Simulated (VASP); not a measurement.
# BP (F-43m) in VASP: notebook, part 2 of 2

VASP 6.6.1. The steps go on from the part before.

**3. Relaxation of cell and atoms, PBE, target pressure 40 GPa, at which the enthalpy is minimised**

The input, INCAR:

```
SYSTEM = BP
ALGO     = Normal         ! electronic algorithm
EDIFF    = 1E-7           ! SCF threshold, eV
EDIFFG   = -0.001         ! ionic threshold
ENCUT    = 500            ! plane-wave cutoff, eV
GGA      = PE             ! functional
GGA_COMPAT= .FALSE.      
IBRION   = 2              ! ionic algorithm
ISIF     = 3              ! what is computed and relaxed
ISMEAR   = 0              ! smearing method
LASPH    = .TRUE.         ! aspherical terms in the spheres
LCHARG   = .FALSE.        ! write CHGCAR
LREAL    = .FALSE.        ! projectors in reciprocal space
LWAVE    = .FALSE.        ! write WAVECAR
NELM     = 120            ! most SCF steps
NELMIN   = 4            
NSW      = 80             ! ionic steps
PREC     = Accurate       ! precision mode
PSTRESS  = 400.0        
SIGMA    = 0.01           ! smearing width, eV
```

The input, KPOINTS:

```
k-points
0
G
  12 12 12
  0 0 0
```

The input, POSCAR:

```
BP
1.0
    0.0000000000      2.1437829041      2.1437829041
    2.1437829041      0.0000000000      2.1437829041
    2.1437829041      2.1437829041      0.0000000000
B P
1 1
Direct
    0.0000000000      0.0000000000      0.0000000000
    0.7500000000      0.7500000000      0.7500000000
```

Potentials or basis: VASP PAW PBE potentials, release 64 (B, P).

The run is started by

```sh
$ cat potpaw_PBE.64/B/POTCAR potpaw_PBE.64/P/POTCAR > POTCAR
$ mpirun -np 1 vasp_std > vasp.out
```

OUTCAR:

```text
SYSTEM = BP
   EDIFF = 1E-7
   EDIFFG = -0.001
   ENCUT = 500
   GGA = PE
   IBRION = 2
   ISIF = 3
   ISMEAR = 0
   LASPH = .TRUE.
   LREAL = .FALSE.
   NELM = 120
   NELMIN = 4
   NSW = 80
   PREC = Accurate
   PSTRESS = 400.0

 ion  position               nearest neighbor table
   1  0.000  0.000  0.000-   2 1.86   2 1.86   2 1.86   2 1.86
   2  0.750  0.750  0.750-   1 1.86   1 1.86   1 1.86   1 1.86

  LATTYP: Found a face centered cubic cell.
 ALAT       =     4.2875658082

  Lattice vectors:

 A1 = (   0.0000000000,   2.1437829041,   2.1437829041)
 A2 = (   2.1437829041,   0.0000000000,   2.1437829041)
 A3 = (   2.1437829041,   2.1437829041,   0.0000000000)

Analysis of symmetry for initial positions (statically):
=====================================================================
 Subroutine PRICEL returns:
 Original cell was already a primitive cell.

 Routine SETGRP: Setting up the symmetry group for a
 face centered cubic supercell.

 Subroutine GETGRP returns: Found 24 space group operations
 (whereof 24 operations were pure point group operations)
 out of a pool of 48 trial point group operations.

[... 169 lines left out ...]
  Direction    XX          YY          ZZ          XY          YZ          ZX
  --------------------------------------------------------------------------------------
  -------------------------------------------------------------------------------------
  Total        4.8643062      4.8643062      4.8643062      0.0000000     -0.0000000      0.0000000
  in kB      395.5114735    395.5114735    395.5114735      0.0000000     -0.0000000      0.0000000
  external PRESSURE =      -4.4885265 kB  Pullay stress =     400.0000000 kB
[... 63 lines left out ...]
--------------------------------------- Ionic step        3  -------------------------------------------

 number of electron       8.0000000 magnetization

 Free energy of the ion-electron system (eV)
  ---------------------------------------------------
  ext. energy  EPLUGINS =         0.00000000
  ---------------------------------------------------
  free energy    TOTEN  =       -12.51476568 eV

  energy without entropy =      -12.51476568  energy(sigma->0) =      -12.51476568

 E-fermi :   9.6473     XC(G=0): -11.6611

 val. band max:        9.5812209098   @ k =   0.0000   0.0000   0.0000
 cond. band min:      10.5433161262   @ k =   0.5000   0.5000   0.0000
 fundamental gap:      0.9620952163
 Fermi energy:         9.6473489209

 k-point     1 :       0.0000    0.0000    0.0000
  band No.  band energies     occupation
      1      -7.4874      2.00000
      2       9.5812      2.00000
      3       9.5812      2.00000
      4       9.5812      2.00000
      5      13.3095      0.00000
      6      13.3095      0.00000
      7      13.3095      0.00000
      8      19.6820      0.00000
[... 243 lines left out ...]
 k-point    24 :      -0.4167    0.1667    0.0000
  band No.  band energies     occupation
      1      -3.0985      2.00000
      2      -0.1739      2.00000
      3       5.2205      2.00000
      4       6.9526      2.00000
      5      13.2028      0.00000
      6      16.0916      0.00000
      7      16.9143      0.00000
      8      21.2162      0.00000

 [... further k-points ...]
[... 5 lines left out ...]
  --------------------------------------------------------------------------------------
  -------------------------------------------------------------------------------------
  Total        4.9134972      4.9134972      4.9134972     -0.0000000     -0.0000000      0.0000000
  in kB      400.1277787    400.1277787    400.1277787     -0.0000000     -0.0000000      0.0000000
  external PRESSURE =       0.1277787 kB  Pullay stress =     400.0000000 kB
[... 21 lines left out ...]
  energy  without entropy=      -12.5147656784  energy(sigma->0) =      -12.51476568

  enthalpy is  TOTEN    =        -7.6028376104 eV   P V=        4.9119280680

 reached required accuracy - stopping structural energy minimisation
```

OSZICAR:

```text
N       E                     dE             d eps       ncg     rms          rms(c)
DAV:   1     0.112317629086E+02    0.11232E+02   -0.42917E+03  1160   0.898E+02
DAV:   2    -0.134341343773E+02   -0.24666E+02   -0.23023E+02  1800   0.117E+02
DAV:   3    -0.136469493356E+02   -0.21281E+00   -0.21281E+00  1408   0.146E+01
[... 22 lines left out ...]
DAV:   2    -0.125147802743E+02    0.37077E-04   -0.63262E-05  1536   0.553E-02    0.311E-02
DAV:   3    -0.125147675323E+02    0.12742E-04   -0.25804E-05  1376   0.297E-02    0.948E-03
DAV:   4    -0.125147665300E+02    0.10023E-05   -0.53947E-07  1400   0.596E-03    0.684E-03
DAV:   5    -0.125147657645E+02    0.76551E-06   -0.27097E-07  1192   0.373E-03    0.272E-03
DAV:   6    -0.125147656784E+02    0.86142E-07   -0.90460E-09   584   0.855E-04
   3 F= -.76028376E+01 E0= -.76028376E+01  d E =-.430153E-04
```

CONTCAR:

```text
BP
   1.00000000000000
    -0.0000000000000000    2.1426810623577532    2.1426810623577532
     2.1426810623577532   -0.0000000000000000    2.1426810623577532
     2.1426810623577532    2.1426810623577532    0.0000000000000000
  B               P
     1     1
Direct
     0.0000000000000000    0.0000000000000000    0.0000000000000000
     0.7500000000000000    0.7500000000000000    0.7500000000000000

  0.00000000E+00  0.00000000E+00  0.00000000E+00
  0.00000000E+00  0.00000000E+00  0.00000000E+00
```

Wall time 14 s (1 thread of Intel Xeon Platinum 8488C (Sapphire Rapids), shared host); peak memory 0.13 GiB.

What came out:

| Quantity | Value |
| --- | --- |
| Free energy | -12.5148 eV |
| Relaxed volume | 9.84 Å³/atom |
| Relaxed cell | a = 3.030 Å, b = 3.030 Å, c = 3.030 Å, α = 60.00°, β = 60.00°, γ = 60.00° |
| Space group after relaxing (to 0.05 Å) | F-43m (No. 216) |
| Energy change on relaxing (the enthalpy is what falls) | +3.8 meV/atom |
| Ionic steps | 3 |
| Pressure after relaxing | 40.0 GPa |
| Band gap on the k mesh | 0.96 eV, indirect (least direct gap 3.73 eV) |

The path:
```csv
step,energy change (eV),largest force (eV/Å),pressure (GPa),volume (Å³)
1,0.0000,0.0000,39.55,19.70
2,0.0197,0.0000,40.75,19.63
3,0.0075,0.0000,40.01,19.67
```

Final structure:
```
B P
1.0
     0.00000    2.14268    2.14268
     2.14268    0.00000    2.14268
     2.14268    2.14268    0.00000
B P
1 1
Direct
  0.00000 0.00000 0.00000
  0.75000 0.75000 0.75000
```

Levels at points of the mesh, in eV from the valence-band top:
```tsv
k point	band 2	band 3	band 4	band 5	band 6	band 7
(0.00, 0.00, 0.00)	0.00	0.00	0.00	3.73	3.73	3.73
(0.50, 0.00, 0.00)	-10.33	-1.95	-1.95	4.83	4.83	4.87
(0.50, 0.50, 0.00)	-9.50	-4.74	-4.74	0.96	1.52	13.79
```

Caveat: the cell is relaxed towards a set pressure, so the enthalpy falls and the energy may rise. A k mesh can miss the band edges.

**4. Single point, PBE**

The input, INCAR:

```
SYSTEM = BP
ALGO = Normal
EDIFF = 1E-6
ENCUT = 520
GGA = PE
ISIF = 2
ISMEAR = 0
LASPH = .TRUE.
LCHARG = .TRUE.
LELF = .TRUE.
LREAL = .FALSE.
LVHAR = .TRUE.
LWAVE = .FALSE.
NBANDS = 36
NELM = 100
PREC = Accurate
SIGMA = 0.05
```

The input, KPOINTS:

```
k-points
0
G
  6 8 3
  0 0 0
```

The input, POSCAR:

```
BP
1.0
    4.5483037191      0.0000000000      0.0000000000
    0.0000000000      2.2741518596     -2.2741518596
    0.0000000000      6.8224555787      6.8224555787
B P
6 6
Direct
    0.0000000000      0.0000000000      0.3333333333
    0.5000000000      0.5000000000      0.5000000000
    0.0000000000      0.0000000000      0.6666666667
    0.5000000000      0.5000000000      0.8333333333
    0.0000000000      0.0000000000      1.0000000000
    0.5000000000      0.5000000000      0.1666666667
    0.7500000000      0.0000000000      0.5000000000
    0.2500000000      0.5000000000      0.6666666667
    0.7500000000      0.0000000000      0.8333333333
    0.2500000000      0.5000000000      1.0000000000
    0.7500000000      0.0000000000      0.1666666667
    0.2500000000      0.5000000000      0.3333333333
```

The run is started by

```sh
$ cat potpaw_PBE.64/B/POTCAR potpaw_PBE.64/P/POTCAR > POTCAR
$ mpirun -np 1 vasp_std > vasp.out
```

Run time: 3.8 min. Hardware: 1 thread of AMD EPYC 7R43 (Zen 3), shared host; peak memory 0.28 GiB.

It converged, with:

| Item | Value |
| --- | --- |
| Free energy | -77.5842 eV |
| Pressure | -0.2 GPa |
| Band gap on the k mesh | 1.24 eV |

Levels at points of the mesh, in eV from the valence-band top:
```
           k point  band 20  band 21  band 22  band 23  band 24  band 25  band 26  band 27  band 28  band 29
(0.00, 0.00, 0.00)    -0.83    -0.83     0.00     0.00     0.00     1.35     1.67     2.65     2.65     3.39
(0.50, 0.00, 0.00)    -2.04    -2.04    -2.04    -2.04    -2.04     1.82     1.82     3.87     3.87     3.87
(0.00, 0.50, 0.00)    -4.19    -4.19    -4.19    -1.92    -1.92     2.05     2.05     2.05     2.05     2.94
(0.50, 0.50, 0.00)    -3.95    -1.75    -1.75    -1.75    -1.75     3.74     3.74     4.51     4.51     4.51
```

A k mesh can miss the band edges. PBE gaps usually lie below the measured ones, often by a third to a half.

**5. The runs side by side**

```tsv
task	cell	k mesh	cutoff (eV)	smearing	gap on the mesh (eV)	pressure (GPa)
single point	a = 3.032 Å, angles 60.0°, 2 atoms	12 × 12 × 12	500	gaussian 0.01 eV	0.97	39.5
relaxation of cell and atoms	relaxed to 40 GPa from a = 3.032 Å, angles 60.0°, 2 atoms	12 × 12 × 12	500	gaussian 0.01 eV	0.96	40.0
single point	a = 4.548, b = 3.216, c = 9.648 Å, 12 atoms	6 × 8 × 3	520	gaussian 0.05 eV	1.24	-0.2
```

Alike in all rows: level PBE; potentials or basis VASP PAW PBE potentials, release 64 (B, P); no spin polarisation.

Caveats: the cell is relaxed towards a set pressure, so the enthalpy falls and the energy may rise (some runs).

Total energies depend on the potentials used, so only differences within one code and one set of settings carry meaning.
